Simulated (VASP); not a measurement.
# LiMgBN2 (I-4m2) in VASP: a series of runs

LiMgBN2 is run at these levels: PBE, r2SCAN; tasks: single point.

Everything below comes from runs of VASP 6.6.1. Logs are shortened: lines on timing, memory, paths and dates and some standing lists are left out, and cuts for length are marked.

### 1 The cell of the first run

It takes space group I-4m2 (No. 119, tetragonal). Conventional cell: a = 3.770 Å, b = 3.770 Å, c = 8.857 Å, α = 90.00°, β = 90.00°, γ = 90.00°. Li (site symmetry -4m2) has 4 N at 2.08 Å and 4 Mg at 2.67 Å and 4 B at 2.91 Å within 3.0 Å. Mg (site symmetry -4m2) has 4 N at 2.08 Å and 4 Li at 2.67 Å and 4 B at 2.91 Å within 3.0 Å. Within 1.8 Å of B (site symmetry -4m2) lie 2 N at 1.34 Å. N (site symmetry 2mm) has 1 B at 1.34 Å within 1.8 Å.

### 2 Single point, PBE

Input file INCAR:

```
SYSTEM = LiMgBN2
PREC = Accurate ; ENCUT = 520
EDIFF = 1E-6 ; ISMEAR = 0
SIGMA = 0.01 ; LREAL = .FALSE.
LASPH = .TRUE. ; NELM = 80
ALGO = Normal ; ISIF = 2
LWAVE = .FALSE. ; LCHARG = .FALSE.
GGA = PE ; NBANDS = 17
```

Input file KPOINTS:

```
Automatic mesh
0
G
  10 10 10
  0 0 0
```

Input file POSCAR:

```
LiMgBN2
1.0
   -1.8851031237      1.8851031237      4.4285207952
    1.8851031237     -1.8851031237      4.4285207952
    1.8851031237      1.8851031237     -4.4285207952
Li Mg B N
1 1 1 2
Direct
    0.2500000000      0.7500000000      0.5000000000
    0.7500000000      0.2500000000      0.5000000000
    0.5000000000      0.5000000000      0.0000000000
    0.6508939408      0.6508939408      0.0000000000
    0.3491060592      0.3491060592      0.0000000000
```

Potentials or basis: VASP PAW PBE potentials, release 64 (Li_sv, Mg, B, N).

Started as:

```bash
$ cat potpaw_PBE.64/Li_sv/POTCAR potpaw_PBE.64/Mg/POTCAR potpaw_PBE.64/B/POTCAR potpaw_PBE.64/N/POTCAR > POTCAR
$ mpirun -np 1 vasp_std > vasp.out
```

OUTCAR:

```text
SYSTEM = LiMgBN2
   PREC = Accurate
   ENCUT = 520
   EDIFF = 1E-6
   ISMEAR = 0
   LREAL = .FALSE.
   LASPH = .TRUE.
   NELM = 80
   ISIF = 2
   GGA = PE

 ion  position               nearest neighbor table
   1  0.250  0.750  0.500-   5 2.08   4 2.08   5 2.08   4 2.08   2 2.67   2 2.67   2 2.67   2 2.67

   2  0.750  0.250  0.500-   5 2.08   4 2.08   5 2.08   4 2.08   1 2.67   1 2.67   1 2.67   1 2.67
                             3 2.91   3 2.91   3 2.91   3 2.91
   3  0.500  0.500  0.000-   4 1.34   5 1.34   2 2.91   2 2.91   2 2.91   2 2.91
   4  0.651  0.651  0.000-   3 1.34   2 2.08   1 2.08   1 2.08   2 2.08
   5  0.349  0.349  0.000-   3 1.34   2 2.08   1 2.08   1 2.08   2 2.08

  LATTYP: Found a body centered tetragonal cell.
 ALAT       =     3.7702062474
 C/A-ratio  =     2.3492193820

  Lattice vectors:

 A1 = (  -1.8851031237,   1.8851031237,   4.4285207952)
 A2 = (   1.8851031237,  -1.8851031237,   4.4285207952)
 A3 = (   1.8851031237,   1.8851031237,  -4.4285207952)

Analysis of symmetry for initial positions (statically):
=====================================================================
 Subroutine PRICEL returns:
 Original cell was already a primitive cell.

 Routine SETGRP: Setting up the symmetry group for a
 body centered tetragonal supercell.

 Subroutine GETGRP returns: Found  8 space group operations
 (whereof  8 operations were pure point group operations)
 out of a pool of 16 trial point group operations.

The static configuration has the point symmetry D_2d.

Analysis of symmetry for dynamics (positions and initial velocities):
=====================================================================
 Subroutine PRICEL returns:
 Original cell was already a primitive cell.

 Routine SETGRP: Setting up the symmetry group for a
 body centered tetragonal supercell.

 Subroutine GETGRP returns: Found  8 space group operations
 (whereof  8 operations were pure point group operations)
 out of a pool of 16 trial point group operations.

The dynamic configuration has the point symmetry D_2d.

 Subroutine INISYM returns: Found  8 space group operations
 (whereof  8 operations are pure point group operations),
 and found     1 'primitive' translations

----------------------------------------------------------------------------------------

                                     Primitive cell

  volume of cell :      62.9490

[... 92 lines left out ...]
   ENCUT  =  520.0 eV  38.22 Ry    6.18 a.u.   9.61  9.61  9.61*2*pi/ulx,y,z
   NELM   =     80;   NELMIN=  2; NELMDL= -5     # of ELM steps
   EDIFF  = 0.1E-05   stopping-criterion for ELM
   LREAL  =      F    real-space projection
   EDIFFG = 0.1E-04   stopping-criterion for IOM
   NSW    =      0    number of steps for IOM
   IBRION =     -1    ionic relax: 0-MD 1-quasi-New 2-CG
   NFREE  =      0    steps in history (QN), initial steepest desc. (CG)
   ISIF   =      2    stress and relaxation
   ISYM   =      2    0-nonsym 1-usesym 2-fastsym
   POTIM  = 0.5000    time-step for ionic-motion
   TEBEG  =    0.0;   TEEND  =   0.0 temperature during run
   PSTRESS=    0.0 pullay stress
   NELECT =      18.0000    total number of electrons
   NUPDOWN=      -1.0000    fix difference up-down
   EMIN   =  10.00;   EMAX   =-10.00  energy-range for DOS
   EFERMI =   0.00;   METHOD = LEGACY
   ISMEAR =     0;   SIGMA  =   0.01  broadening in eV -4-tet -1-fermi 0-gaus
   EFERMI_NEDOS =   21; number of points for ismear=-14 and -15
   IALGO  =     38    algorithm
   IMIX   =      4    mixing-type and parameters
     AMIX     =   0.40;   BMIX     =  1.00
     AMIX_MAG =   1.60;   BMIX_MAG =  1.00
  volume/ion in A,a.u.               =      12.59        84.96
  Fermi-wavevector in a.u.,A,eV,Ry     =   1.078539  2.038144 15.826941  1.163247
  Thomas-Fermi vector in A             =   2.214481
   LORBIT       =      0    0 simple, 1 ext, 2 COOP (PROOUT), +10 PAW based schemes
   GGA     = PE    functional components
   LHFCALC =     F    Hartree Fock is set to
   AEXX    =    0.0000 exact exchange contribution
   IVDW    =     0    specifies the selected vdW correction
   LEPSILON=     F    determine dielectric tensor
   LRPA    =     F    only Hartree local field effects (RPA)
 non-spin polarized calculation
 Gauss-broadening in eV      SIGMA  =   0.01
  energy-cutoff  :      520.00
  volume of cell :       62.95
 maximum number of plane-waves:      1718
   NGX = 19   NGY = 19   NGZ = 19

 number of electron      18.0000001 magnetization

 Free energy of the ion-electron system (eV)
  ---------------------------------------------------
  ext. energy  EPLUGINS =         0.00000000
  ---------------------------------------------------
  free energy    TOTEN  =       -31.54128903 eV

  energy without entropy =      -31.54128903  energy(sigma->0) =      -31.54128903

 E-fermi :   1.1306     XC(G=0):  -8.6378

 val. band max:        1.0466156817   @ k =   0.5000   0.5000   0.5000
 cond. band min:       3.7400137271   @ k =   0.0000   0.0000   0.0000
 fundamental gap:      2.6933980453
 Fermi energy:         1.1305515979

 k-point     1 :       0.0000    0.0000    0.0000
  band No.  band energies     occupation
      1     -42.4535      2.00000
      2     -13.3808      2.00000
      3     -12.3353      2.00000
      4      -3.7667      2.00000
      5      -1.4730      2.00000
      6      -1.0889      2.00000
[... 457 lines left out ...]
      4      -3.2643      2.00000
      5      -2.9118      2.00000
      6      -2.3308      2.00000
[... 9 lines left out ...]
     16      12.4611      0.00000
     17      13.5245      0.00000

 [... further k-points ...]
[... 5 lines left out ...]
  --------------------------------------------------------------------------------------
  -------------------------------------------------------------------------------------
  Total        0.6260195      0.6260195      1.3442949      0.0000000     -0.0000000      0.0000000
  in kB       15.9334400     15.9334400     34.2149742      0.0000000     -0.0000000      0.0000000
  external PRESSURE =      22.0272847 kB  Pullay stress =       0.0000000 kB

 VOLUME and BASIS-vectors are now :
 -----------------------------------------------------------------------------
  energy-cutoff  :      520.00
  volume of cell :       62.95
      direct lattice vectors                 reciprocal lattice vectors
    -1.885103124  1.885103124  4.428520795     0.000000000  0.265237479  0.112904517
     1.885103124 -1.885103124  4.428520795     0.265237479  0.000000000  0.112904517
     1.885103124  1.885103124 -4.428520795     0.265237479  0.265237479  0.000000000

 POSITION                                       TOTAL-FORCE (eV/Angst)
 -----------------------------------------------------------------------------------
      1.88510      0.00000      2.21426        -0.000000     -0.000000      0.000000
      0.00000      1.88510      2.21426        -0.000000     -0.000000      0.000000
      0.00000      0.00000      4.42852        -0.000000     -0.000000      0.000000
      0.00000      0.00000      5.76499        -0.000000     -0.000000      0.276014
      0.00000      0.00000      3.09205         0.000000      0.000000     -0.276014
 -----------------------------------------------------------------------------------
    total drift:                               -0.000000      0.000000     -0.000000

  FREE ENERGIE OF THE ION-ELECTRON SYSTEM (eV)
  ---------------------------------------------------
  free  energy   TOTEN  =       -31.5412890328 eV

  energy  without entropy=      -31.5412890328  energy(sigma->0) =      -31.54128903
```

Run time: 62 s. Hardware: 1 thread of Intel Xeon 6975P-C (Granite Rapids), shared host; peak memory 0.31 GiB.

Results:

```
Free energy            : -31.5413 eV
Largest force          : 0.276 eV/Å
Band gap on the k mesh : 2.69 eV (least direct gap 3.59 eV)
```

Forces on the atoms (eV/Å):
```
Li   0.000  0.000  0.000
Mg   0.000  0.000  0.000
B    0.000  0.000  0.000
N    0.000  0.000  0.276
N    0.000  0.000 -0.276
```

Levels at points of the mesh, in eV from the valence-band top:
```tsv
k point	band 6	band 7	band 8	band 9	band 10	band 11	band 12	band 13
(0.00, 0.00, 0.00)	-2.14	-2.14	-1.37	-1.37	2.69	6.09	7.98	7.98
(0.50, 0.00, 0.00)	-2.64	-2.39	-1.14	-0.63	5.43	5.85	7.21	7.91
(0.50, 0.50, 0.00)	-3.32	-3.02	-1.94	-0.48	5.14	5.70	6.82	7.83
(0.50, 0.50, 0.50)	-2.94	-2.94	0.00	0.00	3.59	6.54	6.65	6.65
```

Caveat: the cutoff is under 1.25 times the usual one of these potentials, so pressure, stress and relaxed cells hold a basis-set (Pulay) error. A k mesh can miss the band edges.

### 3 Single point, r2SCAN

POSCAR is that of step 2.

Input file INCAR.step1:

```
SYSTEM = LiMgBN2
PREC = Accurate
ENCUT = 520
ISMEAR = 0
SIGMA = 0.01
LREAL = .False.
LASPH = .True.
NELM = 80
NBANDS = 17
GGA = PE
ALGO = Normal
EDIFF = 1E-4
LWAVE = .True.
LCHARG = .False.
```

Input file INCAR.step2:

```
SYSTEM = LiMgBN2
PREC = Accurate
ENCUT = 520
EDIFF = 1E-6
ISMEAR = 0
SIGMA = 0.01
LREAL = .False.
LASPH = .True.
NELM = 80
ALGO = Normal
ISIF = 2
LWAVE = .False.
LCHARG = .False.
METAGGA = R2SCAN
LMIXTAU = .True.
NBANDS = 17
ISTART = 1
```

Input file KPOINTS:

```
Automatic mesh
0
Gamma
  10 10 10
  0 0 0
```

Potentials or basis: VASP PAW PBE potentials, release 64 (Li_sv, Mg, B, N).

Started as:

```bash
$ cat potpaw_PBE.64/Li_sv/POTCAR potpaw_PBE.64/Mg/POTCAR potpaw_PBE.64/B/POTCAR potpaw_PBE.64/N/POTCAR > POTCAR
$ cp INCAR.step1 INCAR
$ mpirun -np 1 vasp_std > vasp.out
$ cp INCAR.step2 INCAR
$ mpirun -np 1 vasp_std > vasp.out
```

Wall time 5.5 min (1 thread of Intel Xeon 6975P-C (Granite Rapids), shared host); peak memory 0.34 GiB.

Results (log left out):

```yaml
Free_energy: -37.7479 eV
Largest_force: 0.020 eV/Å
Band_gap_on_the_k_mesh: 2.98 eV (least direct gap 3.88 eV)
```

Forces in eV/Å, atoms in the order of the input:
```
Li   0.000  0.000  0.000
Mg   0.000  0.000  0.000
B    0.000  0.000  0.000
N    0.000  0.000  0.020
N    0.000  0.000 -0.020
```

Levels at points of the mesh, in eV from the valence-band top:
```tsv
k point	band 5	band 6	band 7	band 8	band 9	band 10	band 11	band 12	band 13	band 14
(0.00, 0.00, 0.00)	-2.67	-2.19	-2.19	-1.39	-1.39	2.98	6.62	8.74	8.74	9.15
(0.50, 0.00, 0.00)	-4.28	-2.75	-2.45	-1.16	-0.64	5.86	6.33	7.98	8.59	9.57
(0.50, 0.50, 0.00)	-4.08	-3.46	-3.09	-1.95	-0.49	5.39	6.34	7.40	8.41	11.14
(0.50, 0.50, 0.50)	-3.87	-3.01	-3.01	0.00	0.00	3.88	7.16	7.41	7.41	9.39
```

Caveat: the cutoff is under 1.25 times the usual one of these potentials, so pressure, stress and relaxed cells hold a basis-set (Pulay) error; the PAW data sets were made with another functional, which shifts forces and pressure a little.
